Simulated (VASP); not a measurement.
## MnH2O2: single point with LDA+U

MnH2O2:

```
Mn H O
1.0
     3.25000    0.00000    0.00000
    -1.62500    2.81458    0.00000
     0.00000    0.00000    4.48000
Mn H O
1 2 2
Direct
  0.00000 0.00000 0.00000
  0.33333 0.66667 0.44600
  0.66667 0.33333 0.55400
  0.33333 0.66667 0.22600
  0.66844 0.33689 0.77400
```

```json
{
 "Program": "VASP 6.6.1",
 "Task": "single point",
 "Functional": "LDA",
 "Potentials or basis": "VASP PAW LDA potentials, release 64 (Mn_pv, H, O)",
 "Cutoff": "520 eV",
 "k mesh": "9 × 9 × 6",
 "Occupations": "fermi-dirac, width 0.05 eV",
 "Spin": "collinear spin, ferromagnetic start",
 "Starting moments": "[4.0, 0.0, 0.0, 0.0, 0.0] μB",
 "Hubbard terms": "Mn d U = 4.9 eV, J = 0.9 eV"
}
```

```json
{
  "Pressure": "4.0 GPa",
  "Largest force": "0.805 eV/Å",
  "Band gap on the k mesh": "1.13 eV (least direct gap 1.34 eV)",
  "Net moment": "5.00 μB per cell",
  "Site moments": "Mn +4.58; H +0.01; O +0.07 μB",
  "Valence electrons inside the program's atomic spheres": "Mn 11.42; H 0.71; O 5.11"
}
```

Forces on the atoms (eV/Å):
```
Mn   0.000  0.039  0.001
H    0.000 -0.004 -0.045
H    0.000  0.007  0.048
O    0.000  0.007  0.800
O    0.000 -0.049 -0.803
```

Stress tensor (GPa, compression positive):
```
4.16 0.00 0.00
0.00 4.39 0.14
0.00 0.14 3.31
```

Levels at points of the mesh, in eV from the valence-band top:
Spin up:
```csv
k point,band 14,band 15,band 16,band 17,band 18,band 19
"(0.00, 0.00, 0.00)",-2.82,-0.23,-0.20,1.13,4.68,9.95
"(0.00, 0.00, 0.50)",-2.88,-0.02,0.00,3.04,5.19,9.25
```
Spin down:
| k point | band 8 | band 9 | band 10 | band 11 | band 12 | band 13 | band 14 | band 15 |
| --- | --- | --- | --- | --- | --- | --- | --- | --- |
| (0.00, 0.00, 0.00) | -4.16 | -4.15 | -2.76 | -2.74 | 1.50 | 4.06 | 4.07 | 4.17 |
| (0.00, 0.00, 0.50) | -3.98 | -3.97 | -2.99 | -2.98 | 3.40 | 3.56 | 3.98 | 3.99 |

Eigenvalues of the final occupation matrices:
| site | spin | trace | eigenvalues |
| --- | --- | --- | --- |
| site 1 d | 1 | 4.78 | 0.93 0.94 0.94 0.98 0.99 |
| site 1 d | 2 | 0.23 | 0.01 0.02 0.02 0.09 0.09 |

Wall time 2 min on 1 thread of Intel Xeon 8481C, with other jobs on the host, peak memory 0.32 GiB.

Caveat: the cell stands under pressure; a cell with one magnetic atom can't hold antiferromagnetic order, which such compounds often take. A k mesh can miss the band edges.
